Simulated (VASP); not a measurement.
# Be4AlFe (F-43m) in VASP: further runs

Be4AlFe is run at these levels: LDA; tasks: single point.

Program: VASP 6.6.1. These are calculated values, not measurements. Logs are shortened: lines on timing, memory, paths and dates and some standing lists are left out, and cuts for length are marked.

## (1) The cell of the first run

It takes space group F-43m (No. 216, cubic). Conventional cell: a = 5.971 Å, b = 5.971 Å, c = 5.971 Å, α = 90.00°, β = 90.00°, γ = 90.00°. Be (site symmetry 3m) has 6 Be at 2.08 to 2.14 Å and 3 Fe at 2.47 Å and 3 Al at 2.48 Å within 2.8 Å. Within 3.3 Å of Al (site symmetry -43m) lie 12 Be at 2.48 Å and 4 Fe at 2.59 Å. Within 3.3 Å of Fe (site symmetry -43m) lie 12 Be at 2.47 Å and 4 Al at 2.59 Å.

## (2) Single point, LDA, collinear spin, ferromagnetic start

The input, INCAR:

```
ALGO = Normal
EDIFF = 1E-6
ENCUT = 600
GGA_COMPAT = F
ISIF = 2
ISMEAR = -1
ISPIN = 2
LASPH = T
LCHARG = F
LMAXMIX = 4
LORBIT = 11
LREAL = F
LWAVE = F
MAGMOM = 0 0 0 0 0 2.4
NBANDS = 22
NELM = 200
PREC = Accurate
SIGMA = 0.1
```

The input, KPOINTS:

```
k-points
0
Gamma
  3 3 3
```

The input, POSCAR:

```
Be4AlFe
1.0
    4.2218220000      0.0000000000      0.0000000000
    2.1109110000      3.6562051023      0.0000000000
    2.1109110000      1.2187350341      3.4471032283
Be Al Fe
4 1 1
Direct
    0.8769080000      0.8769080000      0.3692760000
    0.8769080000      0.3692760000      0.8769080000
    0.3692760000      0.8769080000      0.8769080000
    0.8769080000      0.8769080000      0.8769080000
    0.5000000000      0.5000000000      0.5000000000
    0.2500000000      0.2500000000      0.2500000000
```

Potentials or basis: VASP PAW LDA potentials, release 64 (Be, Al, Fe).

Launch:

```console
$ cat potpaw_LDA.64/Be/POTCAR potpaw_LDA.64/Al/POTCAR potpaw_LDA.64/Fe/POTCAR > POTCAR
$ mpirun -np 1 vasp_std > vasp.out
```

OUTCAR:

```text
EDIFF = 1E-6
   ENCUT = 600
   ISIF = 2
   ISMEAR = -1
   ISPIN = 2
   LASPH = T
   LORBIT = 11
   LREAL = F
   NELM = 200
   PREC = Accurate

 ion  position               nearest neighbor table
   1  0.877  0.877  0.369-   3 2.08   4 2.08   2 2.08   4 2.14   3 2.14   2 2.14   6 2.47   6 2.47
                             6 2.47   5 2.48   5 2.48   5 2.48
   2  0.877  0.369  0.877-   1 2.08   3 2.08   4 2.08   1 2.14   4 2.14   3 2.14   6 2.47   6 2.47
                             6 2.47   5 2.48   5 2.48   5 2.48
   3  0.369  0.877  0.877-   4 2.08   1 2.08   2 2.08   4 2.14   1 2.14   2 2.14   6 2.47   6 2.47
                             6 2.47   5 2.48   5 2.48   5 2.48
   4  0.877  0.877  0.877-   3 2.08   1 2.08   2 2.08   3 2.14   1 2.14   2 2.14   6 2.47   6 2.47
                             6 2.47   5 2.48   5 2.48   5 2.48
   5  0.500  0.500  0.500-   2 2.48   2 2.48   1 2.48   1 2.48   3 2.48   4 2.48   2 2.48   3 2.48
                             4 2.48   3 2.48   4 2.48   1 2.48   6 2.59   6 2.59   6 2.59   6 2.59
   6  0.250  0.250  0.250-   2 2.47   2 2.47   1 2.47   1 2.47   3 2.47   4 2.47   2 2.47   4 2.47
                             3 2.47   3 2.47   4 2.47   1 2.47   5 2.59   5 2.59   5 2.59   5 2.59

  LATTYP: Found a face centered cubic cell.
 ALAT       =     5.9705579304

  Lattice vectors:

 A1 = (   4.2218220000,   0.0000000000,   0.0000000000)
 A2 = (   2.1109110000,   3.6562051023,   0.0000000000)
 A3 = (   2.1109110000,   1.2187350341,   3.4471032283)

Analysis of symmetry for initial positions (statically):
=====================================================================
 Subroutine PRICEL returns:
 Original cell was already a primitive cell.

 Routine SETGRP: Setting up the symmetry group for a
 face centered cubic supercell.

 Subroutine GETGRP returns: Found 24 space group operations
 (whereof 24 operations were pure point group operations)
 out of a pool of 48 trial point group operations.

The static configuration has the point symmetry T_d .

Analysis of symmetry for dynamics (positions and initial velocities):
=====================================================================
 Subroutine PRICEL returns:
 Original cell was already a primitive cell.

 Routine SETGRP: Setting up the symmetry group for a
 face centered cubic supercell.

 Subroutine GETGRP returns: Found 24 space group operations
 (whereof 24 operations were pure point group operations)
 out of a pool of 48 trial point group operations.

The dynamic configuration has the point symmetry T_d .

Analysis of structural, dynamic, and magnetic symmetry:
=====================================================================
 Subroutine PRICEL returns:
 Original cell was already a primitive cell.

 Routine SETGRP: Setting up the symmetry group for a
 face centered cubic supercell.

 Subroutine GETGRP returns: Found 24 space group operations
 (whereof 24 operations were pure point group operations)
 out of a pool of 48 trial point group operations.

The overall configuration has the point symmetry T_d .

 Subroutine INISYM returns: Found 24 space group operations
 (whereof 24 operations are pure point group operations),
 and found     1 'primitive' translations

----------------------------------------------------------------------------------------

                                     Primitive cell

  volume of cell :      53.2090

  direct lattice vectors                    reciprocal lattice vectors
     4.221822000  0.000000000  0.000000000     0.236864558 -0.136753816 -0.096699551
     2.110911000  3.656205102  0.000000000     0.000000000  0.273507632 -0.096699551
     2.110911000  1.218735034  3.447103228     0.000000000  0.000000000  0.290098652

  length of vectors
     4.221822000  4.221822000  4.221822000     0.290098652  0.290098652  0.290098652

  position of ions in fractional coordinates (direct lattice)
     0.876908000  0.876908000  0.369276000
     0.876908000  0.369276000  0.876908000
     0.369276000  0.876908000  0.876908000
     0.876908000  0.876908000  0.876908000
     0.500000000  0.500000000  0.500000000
     0.250000000  0.250000000  0.250000000

  ion indices of the primitive-cell ions
   primitive index   ion index
                 1           1
                 2           2
                 3           3
                 4           4
[... 35 lines left out ...]
   k-points           NKPTS =      4   k-points in BZ     NKDIM =      4   number of bands    NBANDS=     22
   number of dos      NEDOS =    301   number of ions     NIONS =      6
   total plane-waves  NPLWV =  46656
   dimension x,y,z NGX =    36 NGY =   36 NGZ =   36
   dimension x,y,z NGXF=    72 NGYF=   72 NGZF=   72
   ions per type =               4   1   1
   NGX,Y,Z   is equivalent  to a cutoff of  14.18, 14.18, 14.18 a.u.
   NGXF,Y,Z  is equivalent  to a cutoff of  28.35, 28.35, 28.35 a.u.
 SYSTEM =  unknown system
   PREC   = accura    normal or accurate (medium, high low for compatibility)
   ISTART =      0    job   : 0-new  1-cont  2-samecut
   ICHARG =      2    charge: 1-file 2-atom 10-const
   ISPIN  =      2    spin polarized calculation?
   LNONCOLLINEAR =      F non collinear calculations
   LSORBIT =      F    spin-orbit coupling
   LASPH  =      T    aspherical Exc in radial PAW
   ENCUT  =  600.0 eV  44.10 Ry    6.64 a.u.   8.43  8.43  8.43*2*pi/ulx,y,z
   NELM   =    200;   NELMIN=  2; NELMDL= -5     # of ELM steps
   EDIFF  = 0.1E-05   stopping-criterion for ELM
   LREAL  =      F    real-space projection
   EDIFFG = 0.1E-04   stopping-criterion for IOM
   NSW    =      0    number of steps for IOM
   IBRION =     -1    ionic relax: 0-MD 1-quasi-New 2-CG
   NFREE  =      0    steps in history (QN), initial steepest desc. (CG)
   ISIF   =      2    stress and relaxation
   ISYM   =      2    0-nonsym 1-usesym 2-fastsym
   POTIM  = 0.5000    time-step for ionic-motion
   TEBEG  =    0.0;   TEEND  =   0.0 temperature during run
   PSTRESS=    0.0 pullay stress
   NELECT =      19.0000    total number of electrons
   NUPDOWN=      -1.0000    fix difference up-down
   EMIN   =  10.00;   EMAX   =-10.00  energy-range for DOS
   EFERMI =   0.00;   METHOD = LEGACY
   ISMEAR =    -1;   SIGMA  =   0.10  broadening in eV -4-tet -1-fermi 0-gaus
   EFERMI_NEDOS =   21; number of points for ismear=-14 and -15
   IALGO  =     38    algorithm
   IMIX   =      4    mixing-type and parameters
     AMIX     =   0.40;   BMIX     =  1.00
     AMIX_MAG =   1.60;   BMIX_MAG =  1.00
  volume/ion in A,a.u.               =       8.87        59.85
  Fermi-wavevector in a.u.,A,eV,Ry     =   1.161443  2.194808 18.353566  1.348949
  Thomas-Fermi vector in A             =   2.298015
   LORBIT       =     11    0 simple, 1 ext, 2 COOP (PROOUT), +10 PAW based schemes
   GGA     = CA    functional components
   LHFCALC =     F    Hartree Fock is set to
   AEXX    =    0.0000 exact exchange contribution
   IVDW    =     0    specifies the selected vdW correction
   LEPSILON=     F    determine dielectric tensor
   LRPA    =     F    only Hartree local field effects (RPA)
 spin polarized calculation
  energy-cutoff  :      600.00
  volume of cell :       53.21
 maximum number of plane-waves:      1807
 NGX is ok and might be reduce to    36

 number of electron      19.0000004 magnetization       0.7192962

 Free energy of the ion-electron system (eV)
  ---------------------------------------------------
  ext. energy  EPLUGINS =         0.00000000
  ---------------------------------------------------
  free energy    TOTEN  =       -31.90434328 eV

  energy without entropy =      -31.77921005  energy(sigma->0) =      -31.84177666

 E-fermi :   6.9119     XC(G=0): -11.5425

 val. band max:        6.8442158987   @ k =   0.3333  -0.0000   0.0000
 cond. band min:       6.9744086661   @ k =   0.3333   0.3333   0.0000
 fundamental gap:      0.1301927674
 Fermi energy:         6.9118942970

 spin component 1

 k-point     1 :       0.0000    0.0000    0.0000
  band No.  band energies     occupation
      1      -3.5600      1.00000
      2       3.6751      1.00000
      3       3.7872      1.00000
      4       3.7872      1.00000
      5       3.7872      1.00000
      6       4.9986      1.00000
[... 85 lines left out ...]
     20      19.5568      0.00000
     21      19.8766      0.00000
 Fermi energy:         6.9118942970

 spin component 2

 k-point     1 :       0.0000    0.0000    0.0000
  band No.  band energies     occupation
      1      -3.5169      1.00000
      2       3.7357      1.00000
      3       3.9523      1.00000
      4       3.9523      1.00000
      5       3.9523      1.00000
      6       5.3584      1.00000
[... 85 lines left out ...]
     20      19.6311      0.00000
     21      19.9333      0.00000
 [bands above 21 left out]

------------------------ aborting loop because EDIFF is reached ----------------------------------------

  FORCE on cell =-STRESS in cart. coord.  units (eV):
  Direction    XX          YY          ZZ          XY          YZ          ZX
  --------------------------------------------------------------------------------------
  -------------------------------------------------------------------------------------
  Total       -1.8538859     -1.8538859     -1.8538859     -0.0000000      0.0000000      0.0000000
  in kB      -55.8224399    -55.8224399    -55.8224399     -0.0000000      0.0000000      0.0000000
  external PRESSURE =     -55.8224399 kB  Pullay stress =       0.0000000 kB

 VOLUME and BASIS-vectors are now :
 -----------------------------------------------------------------------------
  energy-cutoff  :      600.00
  volume of cell :       53.21
      direct lattice vectors                 reciprocal lattice vectors
     4.221822000  0.000000000  0.000000000     0.236864558 -0.136753816 -0.096699551
     2.110911000  3.656205102  0.000000000     0.000000000  0.273507632 -0.096699551
     2.110911000  1.218735034  3.447103228     0.000000000  0.000000000  0.290098652

 POSITION                                       TOTAL-FORCE (eV/Angst)
 -----------------------------------------------------------------------------------
      6.33273      3.65621      1.27293        -0.000000     -0.000000     -0.030259
      6.33273      2.41887      3.02279        -0.000000     -0.028529      0.010086
      5.26117      4.27487      3.02279        -0.024706      0.014264      0.010086
      7.40430      4.27487      3.02279         0.024706      0.014264      0.010086
      4.22182      2.43747      1.72355        -0.000000     -0.000000     -0.000000
      2.11091      1.21874      0.86178        -0.000000     -0.000000     -0.000000
 -----------------------------------------------------------------------------------
    total drift:                                0.000000      0.000000     -0.000000

  FREE ENERGIE OF THE ION-ELECTRON SYSTEM (eV)
  ---------------------------------------------------
  free  energy   TOTEN  =       -31.9043432750 eV

  energy  without entropy=      -31.7792100479  energy(sigma->0) =      -31.84177666

 total charge

# of ion       s       p       d       tot
------------------------------------------
    1        0.435   0.813   0.000   1.248
    2        0.435   0.813   0.000   1.248
    3        0.435   0.813   0.000   1.248
    4        0.435   0.813   0.000   1.248
    5        0.371   0.448   0.000   0.819
    6        0.418   0.562   6.440   7.420
--------------------------------------------------
tot          2.530   4.260   6.440  13.230

 magnetization (x)

# of ion       s       p       d       tot
------------------------------------------
    1       -0.001   0.007   0.000   0.006
    2       -0.001   0.007   0.000   0.006
    3       -0.001   0.007   0.000   0.006
    4       -0.001   0.007   0.000   0.006
    5       -0.002   0.000   0.000  -0.002
    6        0.001   0.017   0.635   0.653
--------------------------------------------------
tot         -0.005   0.044   0.635   0.675
```

Wall time 20 s (1 thread of AMD EPYC 7R13 (Zen 3), shared host); peak memory 0.16 GiB.

Results:

```yaml
Free_energy: -31.9043 eV
Pressure: -5.6 GPa
Largest_force: 0.030 eV/Å
Net_moment: 0.72 μB per cell
Site_moments: Be +0.01; Al -0.00; Fe +0.65 μB
Valence_electrons_inside_the_program's_atomic_spheres: Be 1.25; Al 0.82; Fe 7.42
```

Forces on the atoms (eV/Å):
```
Be   0.000  0.000 -0.030
Be   0.000 -0.029  0.010
Be  -0.025  0.014  0.010
Be   0.025  0.014  0.010
Al   0.000  0.000  0.000
Fe   0.000  0.000  0.000
```

Caveat: the k points lie up to 0.61 Å⁻¹ apart.

## (3) Single point, LDA, collinear spin, ferromagnetic start

The input, INCAR:

```
PREC = Accurate ; ENCUT = 600
EDIFF = 1E-6 ; ISMEAR = -1
SIGMA = 0.1 ; LREAL = F
LASPH = T ; NELM = 200
ALGO = Normal ; ISIF = 2
LWAVE = F ; LCHARG = T
ISPIN = 2 ; MAGMOM = 0 0 0 0 0 2.4
LORBIT = 11 ; LMAXMIX = 4
GGA = CA ; LELF = T
LVHAR = T ; NBANDS = 22
GGA_COMPAT = F
```

The input, KPOINTS:

```
regular mesh
0
Gamma
  2 2 2
```

POSCAR is that of step 2.

Potentials or basis: VASP PAW LDA potentials, release 64 (Be, Al, Fe).

Launch:

```console
$ cat potpaw_LDA.64/Be/POTCAR potpaw_LDA.64/Al/POTCAR potpaw_LDA.64/Fe/POTCAR > POTCAR
$ mpirun -np 1 vasp_std > vasp.out
```

It took 18 s on 1 thread of Intel Xeon 8481C, shared host; peak memory 0.19 GiB.

The run converged. Its results:

- Free energy: -32.4663 eV
- Pressure: -7.7 GPa
- Largest force: 0.039 eV/Å
- Net moment: 0.21 μB per cell
- Site moments: Be +0.00; Al -0.00; Fe +0.20 μB
- Valence electrons inside the program's atomic spheres: Be 1.25; Al 0.83; Fe 7.39

Forces in eV/Å, atoms in the order of the input:
```
Be   0.000  0.000 -0.039
Be   0.000 -0.037  0.013
Be  -0.032  0.018  0.013
Be   0.032  0.018  0.013
Al   0.000  0.000  0.000
Fe   0.000  0.000  0.000
```

Levels at points of the mesh, in eV from the Fermi level:
Spin up:
| k point | band 6 | band 7 | band 8 | band 9 | band 10 | band 11 | band 12 | band 13 | band 14 | band 15 |
| --- | --- | --- | --- | --- | --- | --- | --- | --- | --- | --- |
| (0.00, 0.00, 0.00) | -1.99 | -1.99 | 0.14 | 0.14 | 0.14 | 3.12 | 3.52 | 3.52 | 3.52 | 4.12 |
| (0.50, 0.00, 0.00) | -1.48 | -1.48 | -1.07 | -0.93 | -0.93 | 2.22 | 2.22 | 3.47 | 6.11 | 6.11 |
| (0.50, 0.50, 0.00) | -3.41 | -1.17 | -0.94 | -0.94 | -0.11 | 0.96 | 5.11 | 6.29 | 6.29 | 6.88 |
Spin down:
```
           k point  band 6  band 7  band 8  band 9  band 10  band 11  band 12  band 13
(0.00, 0.00, 0.00)   -1.85   -1.85    0.19    0.19     0.19     3.14     3.57     3.57
(0.50, 0.00, 0.00)   -1.43   -1.43   -0.97   -0.81    -0.81     2.35     2.35     3.52
(0.50, 0.50, 0.00)   -3.38   -0.97   -0.82   -0.82     0.10     1.08     5.10     6.30
```

Caveat: the k points lie up to 0.91 Å⁻¹ apart, too coarse for converged energies, forces and pressures.

## (4) Single point, LDA, collinear spin, ferromagnetic start

The input, INCAR:

```
SYSTEM = Be4AlFe
PREC     = Accurate       ! precision mode
ENCUT    = 600            ! plane-wave cutoff, eV
EDIFF    = 1E-6           ! SCF threshold, eV
ISMEAR   = -1             ! smearing method
SIGMA    = 0.1            ! smearing width, eV
LREAL    = .FALSE.        ! projectors in reciprocal space
LASPH    = .TRUE.         ! aspherical terms in the spheres
NELM     = 200            ! most SCF steps
ALGO     = Normal         ! electronic algorithm
ISIF     = 2              ! what is computed and relaxed
LWAVE    = .FALSE.        ! write WAVECAR
LCHARG   = .TRUE.         ! write CHGCAR
ISPIN    = 2              ! spin polarisation
MAGMOM   = 0 0 0 0 0 2.4  ! initial moments
LORBIT   = 11             ! projections on sites
LMAXMIX  = 4              ! l up to which the mixer works
LELF     = .TRUE.         ! ELF
LVHAR    = .TRUE.       
NBANDS   = 22             ! bands
GGA_COMPAT= .FALSE.
```

The input, KPOINTS:

```
Automatic mesh
0
G
  4 4 4
  0 0 0
```

POSCAR is that of step 3.

Launch:

```console
$ cat potpaw_LDA.64/Be/POTCAR potpaw_LDA.64/Al/POTCAR potpaw_LDA.64/Fe/POTCAR > POTCAR
$ mpirun -np 1 vasp_std > vasp.out
```

Run time: 24 s. Hardware: 1 thread of Intel Xeon 8481C, shared host; peak memory 0.19 GiB.

Results (log left out):

| Item | Value |
| --- | --- |
| Free energy | -31.9217 eV |
| Pressure | -6.3 GPa |
| Largest force | 0.041 eV/Å |
| Net moment | 0.00 μB per cell |
| Valence electrons inside the program's atomic spheres | Be 1.25; Al 0.82; Fe 7.42 |

Forces on the atoms (eV/Å):
```
Be   0.000  0.000 -0.041
Be   0.000 -0.038  0.014
Be  -0.033  0.019  0.014
Be   0.033  0.019  0.014
Al   0.000  0.000  0.000
Fe   0.000  0.000  0.000
```

Levels at points of the mesh, in eV from the Fermi level:
Spin up:
```
           k point  band 5  band 6  band 7  band 8  band 9  band 10  band 11  band 12  band 13  band 14
(0.00, 0.00, 0.00)   -3.03   -1.72   -1.72    0.30    0.30     0.30     3.17     3.67     3.67     3.67
(0.50, 0.00, 0.00)   -2.89   -1.33   -1.33   -0.82   -0.67    -0.67     2.47     2.47     3.61     6.21
(0.50, 0.50, 0.00)   -3.60   -3.31   -0.81   -0.62   -0.62     0.25     1.27     5.13     6.35     6.35
```
Spin down:
```csv
k point,band 5,band 6,band 7,band 8,band 9,band 10,band 11,band 12,band 13,band 14
"(0.00, 0.00, 0.00)",-3.03,-1.72,-1.72,0.30,0.30,0.30,3.17,3.67,3.67,3.67
"(0.50, 0.00, 0.00)",-2.89,-1.33,-1.33,-0.82,-0.67,-0.67,2.47,2.47,3.61,6.21
"(0.50, 0.50, 0.00)",-3.60,-3.31,-0.81,-0.62,-0.62,0.25,1.27,5.13,6.35,6.35
```

Caveat: the k points lie up to 0.46 Å⁻¹ apart; the moments typed at the start vanished in this run.
